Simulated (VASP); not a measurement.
# Sr4TmSi (R-3m) in VASP: further runs

Sr4TmSi is run at these levels: PBE; tasks: relaxation of cell and atoms, single point, relaxation of shape and atoms at fixed volume.

All numbers are computed with VASP 6.6.1; they aren't measurements. Logs are shortened: lines on timing, memory, paths and dates and some standing lists are left out, and cuts for length are marked.

**1. The cell of the first run**

Symmetry: R-3m, No. 166, trigonal system. The conventional cell has a = 5.847 Å, b = 5.847 Å, c = 25.641 Å, α = 90.00°, β = 90.00°, γ = 120.00°. Sr (site symmetry 3m) has 3 Si at 3.51 Å and 7 Sr at 3.90 to 4.52 Å and 3 Tm at 4.72 Å within 4.8 Å. Sr (site symmetry 3m) has 1 Si at 3.05 Å and 3 Tm at 3.59 Å and 3 Sr at 3.97 Å within 4.0 Å. Within 4.8 Å of Tm (site symmetry -3m) lie 12 Sr at 3.59 to 4.72 Å. Within 4.0 Å of Si (site symmetry -3m) lie 8 Sr at 3.05 to 3.51 Å.

The cell was generated, and may not be a known phase.

**2. Relaxation of cell and atoms, PBE**

Input file INCAR:

```
ALGO = Normal
EDIFF = 1E-7
EDIFFG = -0.01
ENCUT = 500
GGA = PE
GGA_COMPAT = False
IBRION = 2
ISIF = 3
ISMEAR = 0
LASPH = True
LCHARG = False
LMAXMIX = 6
LREAL = False
LWAVE = False
NELM = 200
NELMIN = 4
NSW = 100
PREC = Accurate
SIGMA = 0.1
```

Input file KPOINTS:

```
k-points
0
Gamma
  6 6 6
```

Input file POSCAR:

```
Sr4TmSi
1.0
    2.9235840878      1.6879320601      8.5470011276
   -2.9235840878      1.6879320601      8.5470011276
    0.0000000000     -3.3758641202      8.5470011276
Sr Tm Si
4 1 1
Direct
    0.7046707779      0.7046707779      0.7046707779
    0.2953292221      0.2953292221      0.2953292221
    0.8808699232      0.8808699232      0.8808699232
    0.1191300768      0.1191300768      0.1191300768
    0.5000000000      0.5000000000      0.5000000000
    0.0000000000      0.0000000000      0.0000000000
```

Potentials or basis: VASP PAW PBE potentials, release 64 (Sr_sv, Tm_3, Si), 4f in core.

Run with:

```bash
> cat potpaw_PBE.64/Sr_sv/POTCAR potpaw_PBE.64/Tm_3/POTCAR potpaw_PBE.64/Si/POTCAR > POTCAR
> mpirun -np 1 vasp_std > vasp.out
```

OUTCAR:

```text
EDIFF = 1E-7
   EDIFFG = -0.01
   ENCUT = 500
   GGA = PE
   IBRION = 2
   ISIF = 3
   ISMEAR = 0
   LASPH = True
   LREAL = False
   NELM = 200
   NELMIN = 4
   NSW = 100
   PREC = Accurate

 ion  position               nearest neighbor table
   1  0.705  0.705  0.705-   6 3.51   6 3.51   6 3.51   2 3.90   2 3.90   2 3.90   4 3.97   4 3.97
                             4 3.97   3 4.52
   2  0.295  0.295  0.295-   6 3.51   6 3.51   6 3.51   1 3.90   1 3.90   1 3.90   3 3.97   3 3.97
                             3 3.97   4 4.52
   3  0.881  0.881  0.881-   6 3.05   5 3.59   5 3.59   5 3.59   2 3.97   2 3.97   2 3.97   4 4.16
                             4 4.16   4 4.16   1 4.52
   4  0.119  0.119  0.119-   6 3.05   5 3.59   5 3.59   5 3.59   1 3.97   1 3.97   1 3.97   3 4.16
                             3 4.16   3 4.16   2 4.52
   5  0.500  0.500  0.500-   4 3.59   4 3.59   3 3.59   3 3.59   4 3.59   3 3.59
   6  0.000  0.000  0.000-   3 3.05   4 3.05   1 3.51   1 3.51   2 3.51   2 3.51   1 3.51   2 3.51

  LATTYP: Found a trigonal (rhomboedric) cell.
 ALAT       =     9.1895422537
 COS(alpha) =     0.7975706798

  Lattice vectors:

 A1 = (   2.9235840878,   1.6879320601,   8.5470011276)
 A2 = (  -2.9235840878,   1.6879320601,   8.5470011276)
 A3 = (   0.0000000000,  -3.3758641202,   8.5470011276)

Analysis of symmetry for initial positions (statically):
=====================================================================
 Subroutine PRICEL returns:
 Original cell was already a primitive cell.

 Routine SETGRP: Setting up the symmetry group for a
 trigonal (rhombohedral) supercell.

 Subroutine GETGRP returns: Found 12 space group operations
 (whereof 12 operations were pure point group operations)
 out of a pool of 12 trial point group operations.

The static configuration has the point symmetry D_3d.

Analysis of symmetry for dynamics (positions and initial velocities):
=====================================================================
 Subroutine PRICEL returns:
 Original cell was already a primitive cell.

 Routine SETGRP: Setting up the symmetry group for a
 trigonal (rhombohedral) supercell.

 Subroutine GETGRP returns: Found 12 space group operations
 (whereof 12 operations were pure point group operations)
 out of a pool of 12 trial point group operations.

The dynamic configuration has the point symmetry D_3d.

 Subroutine INISYM returns: Found 12 space group operations
 (whereof 12 operations are pure point group operations),
 and found     1 'primitive' translations

----------------------------------------------------------------------------------------

                                     Primitive cell

  volume of cell :     253.0670

  direct lattice vectors                    reciprocal lattice vectors
     2.923584088  1.687932060  8.547001128     0.171022958  0.098740151  0.039000034
    -2.923584088  1.687932060  8.547001128    -0.171022958  0.098740151  0.039000034
     0.000000000 -3.375864120  8.547001128     0.000000000 -0.197480302  0.039000034

  length of vectors
     9.189542254  9.189542254  9.189542254     0.201294492  0.201294492  0.201294492

  position of ions in fractional coordinates (direct lattice)
     0.704670778  0.704670778  0.704670778
     0.295329222  0.295329222  0.295329222
     0.880869923  0.880869923  0.880869923
     0.119130077  0.119130077  0.119130077
     0.500000000  0.500000000  0.500000000
     0.000000000  0.000000000  0.000000000

  ion indices of the primitive-cell ions
   primitive index   ion index
                 1           1
                 2           2
                 3           3
                 4           4
                 5           5
                 6           6

----------------------------------------------------------------------------------------

 KPOINTS: k-points

Automatic generation of k-mesh.
 Grid dimensions read from file:
 generate k-points for:    6    6    6

 Generating k-lattice:

  Cartesian coordinates                     Fractional coordinates (reciprocal lattice)
     0.028503826  0.016456692  0.006500006     0.166666667  0.000000000 -0.000000000
    -0.028503826  0.016456692  0.006500006     0.000000000  0.166666667 -0.000000000
     0.000000000 -0.032913384  0.006500006    -0.000000000 -0.000000000  0.166666667

  Length of vectors
     0.033549082  0.033549082  0.033549082

  Shift w.r.t. Gamma in fractional coordinates (k-lattice)
     0.000000000  0.000000000  0.000000000

 Subroutine IBZKPT returns following result:
 ===========================================

 Found     32 irreducible k-points:

 Following reciprocal coordinates:
            Coordinates               Weight
  0.000000  0.000000  0.000000      1.000000
  0.166667 -0.000000 -0.000000      6.000000
  0.333333 -0.000000 -0.000000      6.000000
  0.500000 -0.000000 -0.000000      3.000000
  0.166667  0.166667 -0.000000      6.000000
  0.333333  0.166667 -0.000000     12.000000
[... 16 lines left out ...]
  0.500000  0.500000  0.166667      6.000000
 -0.333333  0.500000  0.166667     12.000000
 [... further k-points ...]
   k-points           NKPTS =     32   k-points in BZ     NKDIM =     32   number of bands    NBANDS=     31
   number of dos      NEDOS =    301   number of ions     NIONS =      6
   total plane-waves  NPLWV = 343000
   dimension x,y,z NGX =    70 NGY =   70 NGZ =   70
   dimension x,y,z NGXF=   140 NGYF=  140 NGZF=  140
   ions per type =               4   1   1
   NGX,Y,Z   is equivalent  to a cutoff of  12.66, 12.66, 12.66 a.u.
   NGXF,Y,Z  is equivalent  to a cutoff of  25.33, 25.33, 25.33 a.u.
 SYSTEM =  unknown system
   PREC   = accura    normal or accurate (medium, high low for compatibility)
   ISTART =      0    job   : 0-new  1-cont  2-samecut
   ICHARG =      2    charge: 1-file 2-atom 10-const
   ISPIN  =      1    spin polarized calculation?
   LNONCOLLINEAR =      F non collinear calculations
   LSORBIT =      F    spin-orbit coupling
   LASPH  =      T    aspherical Exc in radial PAW
   ENCUT  =  500.0 eV  36.75 Ry    6.06 a.u.  16.75 16.75 16.75*2*pi/ulx,y,z
   NELM   =    200;   NELMIN=  4; NELMDL= -5     # of ELM steps
   EDIFF  = 0.1E-06   stopping-criterion for ELM
   LREAL  =      F    real-space projection
   EDIFFG = -.1E-01   stopping-criterion for IOM
   NSW    =    100    number of steps for IOM
   IBRION =      2    ionic relax: 0-MD 1-quasi-New 2-CG
   NFREE  =      1    steps in history (QN), initial steepest desc. (CG)
   ISIF   =      3    stress and relaxation
   ISYM   =      2    0-nonsym 1-usesym 2-fastsym
   POTIM  = 0.5000    time-step for ionic-motion
   TEBEG  =    0.0;   TEEND  =   0.0 temperature during run
   PSTRESS=    0.0 pullay stress
   NELECT =      53.0000    total number of electrons
   NUPDOWN=      -1.0000    fix difference up-down
   EMIN   =  10.00;   EMAX   =-10.00  energy-range for DOS
   EFERMI =   0.00;   METHOD = LEGACY
   ISMEAR =     0;   SIGMA  =   0.10  broadening in eV -4-tet -1-fermi 0-gaus
   EFERMI_NEDOS =   21; number of points for ismear=-14 and -15
   IALGO  =     38    algorithm
   IMIX   =      4    mixing-type and parameters
     AMIX     =   0.40;   BMIX     =  1.00
     AMIX_MAG =   1.60;   BMIX_MAG =  1.00
  volume/ion in A,a.u.               =      42.18       284.63
  Fermi-wavevector in a.u.,A,eV,Ry     =   0.972198  1.837189 12.859817  0.945170
  Thomas-Fermi vector in A             =   2.102478
   LORBIT       =      0    0 simple, 1 ext, 2 COOP (PROOUT), +10 PAW based schemes
   GGA     = PE    functional components
   LHFCALC =     F    Hartree Fock is set to
   AEXX    =    0.0000 exact exchange contribution
   IVDW    =     0    specifies the selected vdW correction
   LEPSILON=     F    determine dielectric tensor
   LRPA    =     F    only Hartree local field effects (RPA)
 conjugate gradient relaxation of ions
 non-spin polarized calculation
 Gauss-broadening in eV      SIGMA  =   0.10
  energy-cutoff  :      500.00
  volume of cell :      253.07
 maximum number of plane-waves:      6460
 NGX is ok and might be reduce to    70

--------------------------------------- Ionic step        1  -------------------------------------------

 number of electron      53.0000000 magnetization

 Free energy of the ion-electron system (eV)
  ---------------------------------------------------
  ext. energy  EPLUGINS =         0.00000000
  ---------------------------------------------------
  free energy    TOTEN  =       -15.43518599 eV

  energy without entropy =      -15.38607051  energy(sigma->0) =      -15.41062825

------------------------ aborting loop because EDIFF is reached ----------------------------------------

  FORCE on cell =-STRESS in cart. coord.  units (eV):
  Direction    XX          YY          ZZ          XY          YZ          ZX
  --------------------------------------------------------------------------------------
  -------------------------------------------------------------------------------------
  Total       -0.3383190     -0.3383190      0.3974063      0.0000000     -0.0000000      0.0000000
  in kB       -2.1419109     -2.1419109      2.5159952      0.0000000     -0.0000000      0.0000000
  external PRESSURE =      -0.5892755 kB  Pullay stress =       0.0000000 kB
[... 101 lines left out ...]
  FREE ENERGIE OF THE ION-ELECTRON SYSTEM (eV)
  ---------------------------------------------------
  free  energy   TOTEN  =       -15.4395356773 eV

  energy  without entropy=      -15.3908932103  energy(sigma->0) =      -15.41521444

[... ionic steps 4 to 7 ...]

--------------------------------------- Ionic step        8  -------------------------------------------

 number of electron      53.0000001 magnetization

------------------------ aborting loop because EDIFF is reached ----------------------------------------

  FORCE on cell =-STRESS in cart. coord.  units (eV):
  Direction    XX          YY          ZZ          XY          YZ          ZX
  --------------------------------------------------------------------------------------
  -------------------------------------------------------------------------------------
  Total       -0.0850179     -0.0850179     -0.1206391      0.0000000     -0.0000000     -0.0000000
  in kB       -0.5392093     -0.5392093     -0.7651300      0.0000000     -0.0000000     -0.0000000
  external PRESSURE =      -0.6145162 kB  Pullay stress =       0.0000000 kB
[... 65 lines left out ...]
  energy  without entropy=      -15.3935998308  energy(sigma->0) =      -15.41771274

--------------------------------------- Ionic step       10  -------------------------------------------

 number of electron      53.0000001 magnetization

 Free energy of the ion-electron system (eV)
  ---------------------------------------------------
  ext. energy  EPLUGINS =         0.00000000
  ---------------------------------------------------
  free energy    TOTEN  =       -15.44197894 eV

  energy without entropy =      -15.39381609  energy(sigma->0) =      -15.41789752

 E-fermi :   2.0644     XC(G=0):  -8.0434

 val. band max:        2.0547355018   @ k =  -0.3333   0.3333   0.1667
 cond. band min:       2.0655181876   @ k =   0.3333   0.3333   0.3333
 fundamental gap:      0.0107826859
 Fermi energy:         2.0643974740

 k-point     1 :       0.0000    0.0000    0.0000
  band No.  band energies     occupation
      1     -34.2165      2.00000
      2     -34.1934      2.00000
      3     -33.6121      2.00000
      4     -33.6024      2.00000
      5     -24.7785      2.00000
      6     -24.7075      2.00000
[... 805 lines left out ...]
     30       2.6690      0.00000
     31       2.8817      0.00000

 [... further k-points ...]

------------------------ aborting loop because EDIFF is reached ----------------------------------------

  FORCE on cell =-STRESS in cart. coord.  units (eV):
  Direction    XX          YY          ZZ          XY          YZ          ZX
  --------------------------------------------------------------------------------------
  -------------------------------------------------------------------------------------
  Total       -0.0014353     -0.0014353      0.0009037      0.0000000     -0.0000000     -0.0000000
  in kB       -0.0091303     -0.0091303      0.0057485      0.0000000     -0.0000000     -0.0000000
  external PRESSURE =      -0.0041707 kB  Pullay stress =       0.0000000 kB
[... 21 lines left out ...]
  FREE ENERGIE OF THE ION-ELECTRON SYSTEM (eV)
  ---------------------------------------------------
  free  energy   TOTEN  =       -15.4419789362 eV

  energy  without entropy=      -15.3938160941  energy(sigma->0) =      -15.41789752

 reached required accuracy - stopping structural energy minimisation
```

It took 46 min on 1 thread of Intel Xeon 6975P-C (Granite Rapids), shared host; peak memory 0.91 GiB.

Results:

```
Free energy                           : -15.4420 eV
Relaxed volume                        : 41.98 Å³/atom
Relaxed cell                          : a = 9.316 Å, b = 9.316 Å, c = 9.316 Å, α = 36.16°, β = 36.16°, γ = 36.16°
Space group after relaxing (to 0.1 Å) : R-3m (No. 166)
Energy gained by relaxing             : 1.1 meV/atom
Ionic steps                           : 10
Pressure after relaxing               : 0.0 GPa
Band gap on the k mesh                : zero (an odd number of electrons rules out a gap without spin polarisation)
```

Step by step:
| step | energy change (eV) | largest force (eV/Å) | pressure (GPa) | volume (Å³) |
| --- | --- | --- | --- | --- |
| 1 | 0.0000 | 0.0196 | -0.06 | 253.07 |
| 2 | -0.0026 | 0.0140 | -0.03 | 252.50 |
| 3 | -0.0043 | 0.0609 | 0.02 | 251.58 |
| 4 | -0.0044 | 0.0662 | 0.02 | 251.47 |
| 5 | -0.0050 | 0.0578 | 0.01 | 251.66 |
| 6 | -0.0063 | 0.0323 | -0.03 | 252.21 |
| 7 | -0.0058 | 0.0178 | -0.11 | 253.29 |
| 8 | -0.0066 | 0.0129 | -0.06 | 252.62 |
| 9 | -0.0066 | 0.0126 | 0.06 | 251.17 |
| 10 | -0.0068 | 0.0007 | 0.00 | 251.86 |

Final structure:
```
CELL_PARAMETERS angstrom
2.89128 1.66928 8.69748
-2.89128 1.66928 8.69748
0.00000 -3.33856 8.69748
ATOMIC_POSITIONS crystal
Sr 0.70515 0.70515 0.70515
Sr 0.29485 0.29485 0.29485
Sr 0.88188 0.88188 0.88188
Sr 0.11812 0.11812 0.11812
Tm 0.50000 0.50000 0.50000
Si 0.00000 0.00000 0.00000
```

Caveat: spin-orbit coupling is left out, which moves the levels of the heavy elements; the 4f electrons are frozen in the core, so they carry no moment and show no levels.

**3. Single point, PBE (38.10 Å³/atom)**

This run uses another cell than the first one, of 38.10 Å³/atom.

Input file INCAR:

```
PREC = Accurate
ENCUT = 500
EDIFF = 1E-6
ISMEAR = 0
SIGMA = 0.1
LREAL = F
LASPH = T
NELM = 200
ALGO = Normal
ISIF = 2
LWAVE = F
LCHARG = F
GGA = PE
NBANDS = 36
GGA_COMPAT = F
LMAXMIX = 6
```

Input file KPOINTS:

```
Automatic mesh
0
Gamma
  6 6 6
```

Input file POSCAR:

```
Sr4TmSi
1.0
    2.7956430587      1.6140652725      8.4438001041
   -2.7956430587      1.6140652725      8.4438001041
    0.0000000000     -3.2281305449      8.4438001041
Sr Tm Si
4 1 1
Direct
    0.7055028533      0.7055028533      0.7055028533
    0.2944971467      0.2944971467      0.2944971467
    0.8812437908      0.8812437908      0.8812437908
    0.1187562092      0.1187562092      0.1187562092
    0.5000000000      0.5000000000      0.5000000000
    0.0000000000      0.0000000000      0.0000000000
```

Potentials or basis: VASP PAW PBE potentials, release 64 (Sr_sv, Tm_3, Si), 4f in core.

Run with:

```bash
> cat potpaw_PBE.64/Sr_sv/POTCAR potpaw_PBE.64/Tm_3/POTCAR potpaw_PBE.64/Si/POTCAR > POTCAR
> mpirun -np 1 vasp_std > vasp.out
```

It took 10 min on 1 thread of AMD EPYC 9R45 (Zen 5), shared host; peak memory 0.75 GiB.

Results (log left out):

```yaml
Free_energy: -15.2909 eV
Pressure: 2.2 GPa
Largest_force: 0.005 eV/Å
Band_gap_on_the_k_mesh: zero (an odd number of electrons rules out a gap without spin polarisation)
```

Forces on the atoms (eV/Å):
```
Sr   0.000  0.000  0.005
Sr   0.000  0.000 -0.005
Sr   0.000  0.000  0.005
Sr   0.000  0.000 -0.005
Tm   0.000  0.000  0.000
Si   0.000  0.000  0.000
```

Levels at points of the mesh, in eV from the Fermi level:
```csv
k point,band 23,band 24,band 25,band 26,band 27,band 28,band 29,band 30,band 31,band 32
"(0.00, 0.00, 0.00)",-1.20,-1.20,-0.29,-0.16,-0.16,0.23,0.77,0.77,0.81,0.81
"(0.50, 0.00, 0.00)",-1.21,-0.96,-0.84,-0.53,-0.14,0.33,0.68,0.89,1.00,1.01
"(0.50, 0.50, 0.00)",-1.66,-0.90,-0.84,-0.24,-0.09,0.34,0.52,0.79,0.80,1.43
"(0.50, 0.50, 0.50)",-1.29,-1.21,-1.00,0.01,0.01,0.74,0.80,0.80,0.86,0.86
```

Caveat: spin-orbit coupling is left out, which moves the levels of the heavy elements; the 4f electrons are frozen in the core, so they carry no moment and show no levels. Spin polarisation is off, so any magnetic state and its effect on volume and gap are missing.

**4. Single point, PBE (39.36 Å³/atom)**

This run uses another cell than the first one, of 39.36 Å³/atom.

Input file INCAR:

```
ALGO = Normal ; EDIFF = 1E-6
ENCUT = 500 ; GGA = PE
GGA_COMPAT = F ; ISIF = 2
ISMEAR = 0 ; LASPH = T
LCHARG = T ; LELF = T
LMAXMIX = 6 ; LREAL = F
LVHAR = T ; LWAVE = F
NBANDS = 36 ; NELM = 200
PREC = Accurate ; SIGMA = 0.1
```

Input file KPOINTS:

```
k-points
0
Gamma
  6 6 6
```

Input file POSCAR:

```
Sr4TmSi
1.0
    2.8278202330      1.6326427728      8.5248010319
   -2.8278202330      1.6326427728      8.5248010319
    0.0000000000     -3.2652855455      8.5248010319
Sr Tm Si
4 1 1
Direct
    0.7053406693      0.7053406693      0.7053406693
    0.2946593307      0.2946593307      0.2946593307
    0.8814313025      0.8814313025      0.8814313025
    0.1185686975      0.1185686975      0.1185686975
    0.5000000000      0.5000000000      0.5000000000
    0.0000000000      0.0000000000      0.0000000000
```

Run with:

```bash
> cat potpaw_PBE.64/Sr_sv/POTCAR potpaw_PBE.64/Tm_3/POTCAR potpaw_PBE.64/Si/POTCAR > POTCAR
> mpirun -np 1 vasp_std > vasp.out
```

It took 9.2 min on 1 thread of AMD EPYC 9R45 (Zen 5), shared host; peak memory 0.77 GiB.

It converged, with:

```yaml
Free_energy: -15.3756 eV
Pressure: 1.4 GPa
Largest_force: 0.004 eV/Å
Band_gap_on_the_k_mesh: zero (an odd number of electrons rules out a gap without spin polarisation)
```

Forces in eV/Å, atoms in the order of the input:
```
Sr   0.000  0.000  0.004
Sr   0.000  0.000 -0.004
Sr   0.000  0.000  0.002
Sr   0.000  0.000 -0.002
Tm   0.000  0.000  0.000
Si   0.000  0.000  0.000
```

Levels at points of the mesh, in eV from the Fermi level:
```tsv
k point	band 25	band 26	band 27	band 28	band 29	band 30
(0.00, 0.00, 0.00)	-0.27	-0.13	-0.13	0.19	0.73	0.73
(0.50, 0.00, 0.00)	-0.84	-0.53	-0.16	0.32	0.68	0.86
(0.50, 0.50, 0.00)	-0.84	-0.23	-0.13	0.33	0.52	0.77
(0.50, 0.50, 0.50)	-0.99	0.02	0.02	0.71	0.77	0.77
```

Caveat: spin-orbit coupling is left out, which moves the levels of the heavy elements; the 4f electrons are frozen in the core, so they carry no moment and show no levels. Spin polarisation is off, so any magnetic state and its effect on volume and gap are missing.

(Part 1 of 2 ends here.)
